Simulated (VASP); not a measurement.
Write the native input for VASP 6.6.1 that does the following.

* Task: relaxation of cell and atoms
* Functional: LDA
* Potentials or basis: VASP PAW LDA potentials, release 64 (Mg, S)
* Cutoff: 600 eV
* k mesh: 8 × 8 × 8
* Occupations: gaussian, width 0.01 eV
* Spin: no spin polarisation
* Target pressure: 40 GPa
* Dipole correction: no
* Further INCAR settings: ALGO = Normal; EDIFF = 1e-07; IBRION = 2; EDIFFG = -0.001; NSW = 80; ISIF = 3

The structure of MgS lies in POSCAR:

```
MgS
1.0
    0.0000000000      2.7969114802      2.7969114802
    2.7969114802      0.0000000000      2.7969114802
    2.7969114802      2.7969114802      0.0000000000
Mg S
1 1
Direct
    0.0000000000      0.0000000000      0.0000000000
    0.7500000000      0.7500000000      0.7500000000
```

These files were run (other wordings do the same):

INCAR

```
PREC = Accurate
ENCUT = 600
EDIFF = 1E-7
ISMEAR = 0
SIGMA = 0.01
LREAL = False
LASPH = True
NELM = 120
ALGO = Normal
ISIF = 3
LWAVE = False
LCHARG = False
IBRION = 2
NSW = 80
EDIFFG = -0.001
PSTRESS = 400.0
GGA_COMPAT = False
NELMIN = 4
```

KPOINTS

```
Automatic mesh
0
Gamma
  8 8 8
```

Potentials or basis: VASP PAW LDA potentials, release 64 (Mg, S).

Run with:

```console
$ cat potpaw_LDA.64/Mg/POTCAR potpaw_LDA.64/S/POTCAR > POTCAR
$ mpirun -np 1 vasp_std > vasp.out
```

It gave:

```yaml
Relaxed_volume: 15.70 Å³/atom
Relaxed_cell: a = 3.541 Å, b = 3.541 Å, c = 3.541 Å, α = 60.00°, β = 60.00°, γ = 60.00°
Space_group_after_relaxing_to_0.1_Å: F-43m (No. 216)
Energy_change_on_relaxing_the_run_minimises_the_enthalpy: +573.5 meV/atom
Ionic_steps: 17
Pressure_after_relaxing: 40.0 GPa
Band_gap_on_the_k_mesh: 3.09 eV (least direct gap 4.64 eV)
```

Caveat: the cell is relaxed towards a set pressure, so the run minimises the enthalpy, not the energy; the volume moved by over 15 % at a fixed basis, so the end points are rough.

Run time: 72 s on 1 thread of Intel(R) Xeon(R) Processor (Emerald Rapids), on a shared host, peak memory 0.17 GiB.
